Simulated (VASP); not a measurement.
# Pd (Pm-3n) in VASP: a series of runs

The runs below take Pd through single point, relaxation of cell and atoms, with PBEsol.

Program: VASP 6.6.1. These are calculated values, not measurements. Logs are shortened: lines on timing, memory, paths and dates and some standing lists are left out, and cuts for length are marked.

## 1. The cell of the first run

Symmetry: Pm-3n, No. 223, cubic system. Conventional cell: a = 4.931 Å, b = 4.931 Å, c = 4.931 Å, α = 90.00°, β = 90.00°, γ = 90.00°. Pd (site symmetry m-3) has 12 Pd at 2.76 Å within 3.6 Å. Pd (site symmetry -4m2) has 14 Pd at 2.47 to 3.02 Å within 3.3 Å.

## 2. Single point, PBEsol

INCAR

```
SYSTEM = Pd
PREC = Accurate
ENCUT = 500
EDIFF = 1E-6
ISMEAR = -1
SIGMA = 0.1
LREAL = .False.
LASPH = .True.
NELM = 120
ALGO = Normal
ISIF = 2
LWAVE = .False.
LCHARG = .True.
GGA = PS
LELF = .True.
LVHAR = .True.
NBANDS = 50
GGA_COMPAT = .False.
```

KPOINTS

```
regular mesh
0
Gamma
  5 5 5
  0 0 0
```

POSCAR

```
Pd
1.0
    4.9308530048      0.0000000000      0.0000000000
    0.0000000000      4.9308530048      0.0000000000
    0.0000000000      0.0000000000      4.9308530048
Pd
8
Direct
    1.0000000000      0.0000000000      0.0000000000
    0.5000000000      0.5000000000      0.5000000000
    0.2500000000      1.0000000000      0.5000000000
    0.7500000000      1.0000000000      0.5000000000
    0.5000000000      0.2500000000      1.0000000000
    0.5000000000      0.7500000000      1.0000000000
    0.0000000000      0.5000000000      0.2500000000
    0.0000000000      0.5000000000      0.7500000000
```

Potentials or basis: VASP PAW PBE potentials, release 64 (Pd).

The run is started by

```console
$ cat potpaw_PBE.64/Pd/POTCAR > POTCAR
$ mpirun -np 1 vasp_std > vasp.out
```

OUTCAR:

```text
SYSTEM = Pd
   PREC = Accurate
   ENCUT = 500
   EDIFF = 1E-6
   ISMEAR = -1
   LREAL = .False.
   LASPH = .True.
   NELM = 120
   ISIF = 2
   GGA = PS

 ion  position               nearest neighbor table
   1  0.000  0.000  0.000-   3 2.76   4 2.76   5 2.76   6 2.76   7 2.76   8 2.76   3 2.76   4 2.76
                             7 2.76   8 2.76   5 2.76   6 2.76
   2  0.500  0.500  0.500-   3 2.76   4 2.76   5 2.76   6 2.76   7 2.76   8 2.76   5 2.76   6 2.76
                             3 2.76   4 2.76   7 2.76   8 2.76
   3  0.250  0.000  0.500-   4 2.47   4 2.47   1 2.76   1 2.76   2 2.76   2 2.76   8 3.02   5 3.02
                             5 3.02   6 3.02   6 3.02   7 3.02   8 3.02   7 3.02
   4  0.750  0.000  0.500-   3 2.47   3 2.47   1 2.76   1 2.76   2 2.76   2 2.76   8 3.02   5 3.02
                             5 3.02   6 3.02   6 3.02   7 3.02   8 3.02   7 3.02
   5  0.500  0.250  0.000-   6 2.47   6 2.47   1 2.76   2 2.76   2 2.76   1 2.76   8 3.02   4 3.02
                             3 3.02   4 3.02   3 3.02   7 3.02   7 3.02   8 3.02
   6  0.500  0.750  0.000-   5 2.47   5 2.47   1 2.76   2 2.76   2 2.76   1 2.76   8 3.02   4 3.02
                             3 3.02   4 3.02   3 3.02   7 3.02   7 3.02   8 3.02
   7  0.000  0.500  0.250-   8 2.47   8 2.47   1 2.76   2 2.76   1 2.76   2 2.76   3 3.02   4 3.02
                             5 3.02   3 3.02   4 3.02   6 3.02   5 3.02   6 3.02
   8  0.000  0.500  0.750-   7 2.47   7 2.47   1 2.76   2 2.76   1 2.76   2 2.76   3 3.02   4 3.02
                             5 3.02   3 3.02   4 3.02   6 3.02   5 3.02   6 3.02

  LATTYP: Found a simple cubic cell.
 ALAT       =     4.9308530048

  Lattice vectors:

 A1 = (   4.9308530048,   0.0000000000,   0.0000000000)
 A2 = (   0.0000000000,   4.9308530048,   0.0000000000)
 A3 = (   0.0000000000,   0.0000000000,   4.9308530048)

Analysis of symmetry for initial positions (statically):
=====================================================================
 Subroutine PRICEL returns:
 Original cell was already a primitive cell.

 Routine SETGRP: Setting up the symmetry group for a
 simple cubic supercell.

 Subroutine GETGRP returns: Found 48 space group operations
 (whereof 24 operations were pure point group operations)
 out of a pool of 48 trial point group operations.

The static configuration has the point symmetry T_h .
 The point group associated with its full space group is O_h .

Analysis of symmetry for dynamics (positions and initial velocities):
=====================================================================
 Subroutine PRICEL returns:
 Original cell was already a primitive cell.

 Routine SETGRP: Setting up the symmetry group for a
 simple cubic supercell.

 Subroutine GETGRP returns: Found 48 space group operations
 (whereof 24 operations were pure point group operations)
 out of a pool of 48 trial point group operations.

The dynamic configuration has the point symmetry T_h .
 The point group associated with its full space group is O_h .

 Subroutine INISYM returns: Found 48 space group operations
 (whereof 24 operations are pure point group operations),
 and found     1 'primitive' translations

----------------------------------------------------------------------------------------

                                     Primitive cell

  volume of cell :     119.8854

  direct lattice vectors                    reciprocal lattice vectors
     4.930853005  0.000000000  0.000000000     0.202804667  0.000000000  0.000000000
     0.000000000  4.930853005  0.000000000     0.000000000  0.202804667  0.000000000
     0.000000000  0.000000000  4.930853005     0.000000000  0.000000000  0.202804667

  length of vectors
     4.930853005  4.930853005  4.930853005     0.202804667  0.202804667  0.202804667

  position of ions in fractional coordinates (direct lattice)
     0.000000000  0.000000000  0.000000000
     0.500000000  0.500000000  0.500000000
     0.250000000  0.000000000  0.500000000
     0.750000000  0.000000000  0.500000000
     0.500000000  0.250000000  0.000000000
     0.500000000  0.750000000  0.000000000
     0.000000000  0.500000000  0.250000000
     0.000000000  0.500000000  0.750000000

  ion indices of the primitive-cell ions
   primitive index   ion index
                 1           1
                 2           2
                 3           3
                 4           4
                 5           5
                 6           6
                 7           7
                 8           8

----------------------------------------------------------------------------------------

 KPOINTS: regular mesh

Automatic generation of k-mesh.
 Grid dimensions read from file:
 generate k-points for:    5    5    5

 Generating k-lattice:

  Cartesian coordinates                     Fractional coordinates (reciprocal lattice)
     0.040560933  0.000000000  0.000000000     0.200000000  0.000000000  0.000000000
     0.000000000  0.040560933  0.000000000     0.000000000  0.200000000  0.000000000
     0.000000000  0.000000000  0.040560933     0.000000000  0.000000000  0.200000000

  Length of vectors
     0.040560933  0.040560933  0.040560933

  Shift w.r.t. Gamma in fractional coordinates (k-lattice)
     0.000000000  0.000000000  0.000000000

 Subroutine IBZKPT returns following result:
 ===========================================

 Found     10 irreducible k-points:

 Following reciprocal coordinates:
            Coordinates               Weight
  0.000000  0.000000  0.000000      1.000000
  0.200000  0.000000  0.000000      6.000000
  0.400000  0.000000  0.000000      6.000000
  0.200000  0.200000  0.000000     12.000000
  0.400000  0.200000  0.000000     24.000000
  0.400000  0.400000  0.000000     12.000000
  0.200000  0.200000  0.200000      8.000000
  0.400000  0.200000  0.200000     24.000000
  0.400000  0.400000  0.200000     24.000000
  0.400000  0.400000  0.400000      8.000000
   k-points           NKPTS =     10   k-points in BZ     NKDIM =     10   number of bands    NBANDS=     50
   number of dos      NEDOS =    301   number of ions     NIONS =      8
   total plane-waves  NPLWV =  46656
   dimension x,y,z NGX =    36 NGY =   36 NGZ =   36
   dimension x,y,z NGXF=    72 NGYF=   72 NGZF=   72
   ions per type =               8
   NGX,Y,Z   is equivalent  to a cutoff of  12.14, 12.14, 12.14 a.u.
   NGXF,Y,Z  is equivalent  to a cutoff of  24.28, 24.28, 24.28 a.u.
 SYSTEM =  Pd
   PREC   = accura    normal or accurate (medium, high low for compatibility)
   ISTART =      0    job   : 0-new  1-cont  2-samecut
   ICHARG =      2    charge: 1-file 2-atom 10-const
   ISPIN  =      1    spin polarized calculation?
   LNONCOLLINEAR =      F non collinear calculations
   LSORBIT =      F    spin-orbit coupling
   LASPH  =      T    aspherical Exc in radial PAW
   ENCUT  =  500.0 eV  36.75 Ry    6.06 a.u.   8.99  8.99  8.99*2*pi/ulx,y,z
   NELM   =    120;   NELMIN=  2; NELMDL= -5     # of ELM steps
   EDIFF  = 0.1E-05   stopping-criterion for ELM
   LREAL  =      F    real-space projection
   EDIFFG = 0.1E-04   stopping-criterion for IOM
   NSW    =      0    number of steps for IOM
   IBRION =     -1    ionic relax: 0-MD 1-quasi-New 2-CG
   NFREE  =      0    steps in history (QN), initial steepest desc. (CG)
   ISIF   =      2    stress and relaxation
   ISYM   =      2    0-nonsym 1-usesym 2-fastsym
   POTIM  = 0.5000    time-step for ionic-motion
   TEBEG  =    0.0;   TEEND  =   0.0 temperature during run
   PSTRESS=    0.0 pullay stress
   NELECT =      80.0000    total number of electrons
   NUPDOWN=      -1.0000    fix difference up-down
   EMIN   =  10.00;   EMAX   =-10.00  energy-range for DOS
   EFERMI =   0.00;   METHOD = LEGACY
   ISMEAR =    -1;   SIGMA  =   0.10  broadening in eV -4-tet -1-fermi 0-gaus
   EFERMI_NEDOS =   21; number of points for ismear=-14 and -15
   IALGO  =     38    algorithm
   IMIX   =      4    mixing-type and parameters
     AMIX     =   0.40;   BMIX     =  1.00
     AMIX_MAG =   1.60;   BMIX_MAG =  1.00
  volume/ion in A,a.u.               =      14.99       101.13
  Fermi-wavevector in a.u.,A,eV,Ry     =   1.430593  2.703429 27.845635  2.046596
  Thomas-Fermi vector in A             =   2.550421
   LORBIT       =      0    0 simple, 1 ext, 2 COOP (PROOUT), +10 PAW based schemes
   GGA     = PS    functional components
   LHFCALC =     F    Hartree Fock is set to
   AEXX    =    0.0000 exact exchange contribution
   IVDW    =     0    specifies the selected vdW correction
   LEPSILON=     F    determine dielectric tensor
   LRPA    =     F    only Hartree local field effects (RPA)
 non-spin polarized calculation
  energy-cutoff  :      500.00
  volume of cell :      119.89
 maximum number of plane-waves:      3060
 NGX is ok and might be reduce to    36

 number of electron      80.0000075 magnetization

 Free energy of the ion-electron system (eV)
  ---------------------------------------------------
  ext. energy  EPLUGINS =         0.00000000
  ---------------------------------------------------
  free energy    TOTEN  =       -46.74434895 eV

  energy without entropy =      -46.30800857  energy(sigma->0) =      -46.52617876

 E-fermi :   9.3924     XC(G=0): -13.2636

 val. band max:        9.3622992102   @ k =   0.4000   0.0000   0.0000
 cond. band min:       9.4257225069   @ k =   0.4000   0.0000   0.0000
 fundamental gap:      0.0634232967
 Fermi energy:         9.3924145977

 k-point     1 :       0.0000    0.0000    0.0000
  band No.  band energies     occupation
      1       2.2377      2.00000
      2       3.9227      2.00000
      3       3.9227      2.00000
      4       4.7109      2.00000
      5       4.8266      2.00000
      6       4.8266      2.00000
[... 42 lines left out ...]
     49      18.6564      0.00000
     50      18.6822      0.00000
[... 475 lines left out ...]
     49      20.9557      0.00000
     50      20.9566      0.00000

------------------------ aborting loop because EDIFF is reached ----------------------------------------

  FORCE on cell =-STRESS in cart. coord.  units (eV):
  Direction    XX          YY          ZZ          XY          YZ          ZX
  --------------------------------------------------------------------------------------
  -------------------------------------------------------------------------------------
  Total       -0.2964336     -0.2964336     -0.2964336      0.0000000     -0.0000000      0.0000000
  in kB       -3.9616114     -3.9616114     -3.9616114      0.0000000     -0.0000000      0.0000000
  external PRESSURE =      -3.9616114 kB  Pullay stress =       0.0000000 kB

 VOLUME and BASIS-vectors are now :
 -----------------------------------------------------------------------------
  energy-cutoff  :      500.00
  volume of cell :      119.89
      direct lattice vectors                 reciprocal lattice vectors
     4.930853005  0.000000000  0.000000000     0.202804667  0.000000000  0.000000000
     0.000000000  4.930853005  0.000000000     0.000000000  0.202804667  0.000000000
     0.000000000  0.000000000  4.930853005     0.000000000  0.000000000  0.202804667

 POSITION                                       TOTAL-FORCE (eV/Angst)
 -----------------------------------------------------------------------------------
      0.00000      0.00000      0.00000         0.000000     -0.000000     -0.000000
      2.46543      2.46543      2.46543         0.000000     -0.000000     -0.000000
      1.23271      0.00000      2.46543         0.000000      0.000000     -0.000000
      3.69814      0.00000      2.46543        -0.000000     -0.000000     -0.000000
      2.46543      1.23271      0.00000         0.000000     -0.000000     -0.000000
      2.46543      3.69814      0.00000        -0.000000     -0.000000      0.000000
      0.00000      2.46543      1.23271         0.000000      0.000000     -0.000000
      0.00000      2.46543      3.69814         0.000000     -0.000000     -0.000000
 -----------------------------------------------------------------------------------
    total drift:                                0.000000      0.000000     -0.000000

  FREE ENERGIE OF THE ION-ELECTRON SYSTEM (eV)
  ---------------------------------------------------
  free  energy   TOTEN  =       -46.7443489469 eV

  energy  without entropy=      -46.3080085720  energy(sigma->0) =      -46.52617876
```

Wall time 54 s (1 thread of Intel Xeon 8481C, shared host); peak memory 0.21 GiB.

What came out:

- Free energy: -46.7443 eV
- Pressure: -0.4 GPa
- Band gap on the k mesh: zero (bands 40 and 41 overlap by 0.27 eV)

Levels at points of the mesh, in eV from the Fermi level:
| k point | band 38 | band 39 | band 40 | band 41 | band 42 | band 43 |
| --- | --- | --- | --- | --- | --- | --- |
| (0.00, 0.00, 0.00) | -0.26 | 0.03 | 0.03 | 0.03 | 2.44 | 2.44 |

Caveat: the PAW data sets were made with another functional, which shifts forces and pressure a little.

## 3. Relaxation of cell and atoms, PBEsol

This run uses another cell than the first one, of 14.71 Å³/atom.

INCAR

```
ALGO = Normal ; EDIFF = 1E-7
EDIFFG = -0.01 ; ENCUT = 500
GGA = PS ; GGA_COMPAT = F
IBRION = 2 ; ISIF = 3
ISMEAR = -1 ; LASPH = T
LCHARG = F ; LREAL = F
LWAVE = F ; NELM = 120
NELMIN = 4 ; NSW = 80
PREC = Accurate ; SIGMA = 0.1
```

KPOINTS

```
k-points
0
Gamma
  5 5 5
```

POSCAR

```
Pd
1.0
    4.9008408999      0.0000000000      0.0000000000
    0.0000000000      4.9008408999      0.0000000000
    0.0000000000      0.0000000000      4.9008408999
Pd
8
Direct
    0.0000000000      0.0000000000      0.0000000000
    0.5000000000      0.5000000000      0.5000000000
    0.2500000000      0.0000000000      0.5000000000
    0.7500000000      0.0000000000      0.5000000000
    0.5000000000      0.2500000000      0.0000000000
    0.5000000000      0.7500000000      0.0000000000
    0.0000000000      0.5000000000      0.2500000000
    0.0000000000      0.5000000000      0.7500000000
```

Potentials or basis: VASP PAW PBE potentials, release 64 (Pd).

The run is started by

```console
$ cat potpaw_PBE.64/Pd/POTCAR > POTCAR
$ mpirun -np 1 vasp_std > vasp.out
```

Run time: 2.5 min. Hardware: 1 thread of Intel Xeon 8481C, shared host; peak memory 0.22 GiB.

Results (log left out):

```
Free energy                           : -46.7440 eV
Relaxed volume                        : 14.96 Å³/atom
Relaxed cell                          : a = 4.928 Å, b = 4.928 Å, c = 4.928 Å, α = 90.00°, β = 90.00°, γ = 90.00°
Space group after relaxing (to 0.1 Å) : Pm-3n (No. 223)
Energy gained by relaxing             : 2.4 meV/atom
Ionic steps                           : 3
Pressure after relaxing               : 0.0 GPa
Band gap on the k mesh                : zero (bands 40 and 41 overlap by 0.27 eV)
```

Step by step:
| step | energy change (eV) | largest force (eV/Å) | pressure (GPa) | volume (Å³) |
| --- | --- | --- | --- | --- |
| 1 | 0.0000 | 0.0000 | 3.26 | 117.71 |
| 2 | 0.0290 | 0.0000 | -4.67 | 122.88 |
| 3 | -0.0194 | 0.0000 | -0.02 | 119.67 |

Final structure:
```
Pd
1.0
     4.92791    0.00000    0.00000
     0.00000    4.92791    0.00000
     0.00000    0.00000    4.92791
Pd
8
Direct
  0.00000 0.00000 0.00000
  0.50000 0.50000 0.50000
  0.25000 0.00000 0.50000
  0.75000 0.00000 0.50000
  0.50000 0.25000 0.00000
  0.50000 0.75000 0.00000
  0.00000 0.50000 0.25000
  0.00000 0.50000 0.75000
```

Levels at points of the mesh, in eV from the Fermi level:
```tsv
k point	band 37	band 38	band 39	band 40	band 41	band 42	band 43	band 44
(0.00, 0.00, 0.00)	-0.26	-0.26	0.03	0.03	0.03	2.44	2.44	2.44
```

Caveat: the PAW data sets were made with another functional, which shifts forces and pressure a little.

The gap in the log of VASP goes by the Fermi energy; the results here count the filled bands.